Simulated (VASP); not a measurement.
NbTeS, 3 atoms in the cell. The cell holds a slab with vacuum, 3 atoms: a = 3.394 Å, b = 3.394 Å, c = 32.000 Å, α = 90.00°, β = 90.00°, γ = 120.00°. 

| Property | Result |
| --- | --- |
| Program | VASP 6.6.1 |
| Task | single point |
| Functional | PBE |
| Dispersion | D3(BJ) |
| Potentials or basis | VASP PAW PBE potentials, release 64 (Nb_sv, S, Te) |
| Cutoff | 400 eV |
| k mesh | 15 × 15 × 1 |
| Occupations | gaussian, width 0.1 eV |
| Spin | no spin polarisation |
| Dipole correction | yes |
| Further INCAR settings | ALGO = Normal; EDIFF = 1e-06; NBANDS = 20; NELMDL = -8 |

Potentials or basis: VASP PAW PBE potentials, release 64 (Nb_sv, S, Te).

Command:

```bash
$ cat potpaw_PBE.64/Nb_sv/POTCAR potpaw_PBE.64/S/POTCAR potpaw_PBE.64/Te/POTCAR > POTCAR
$ mpirun -np 1 vasp_std > vasp.out
```

Hardware: 1 thread of Intel Xeon 8481C, on a shared host.

Question: Estimate the wall time of this run.

Answer: It took 2.4 min on 1 thread of Intel Xeon 8481C (shared host), peak memory 0.42 GiB. Counts: scf iterations 27, k points 27.
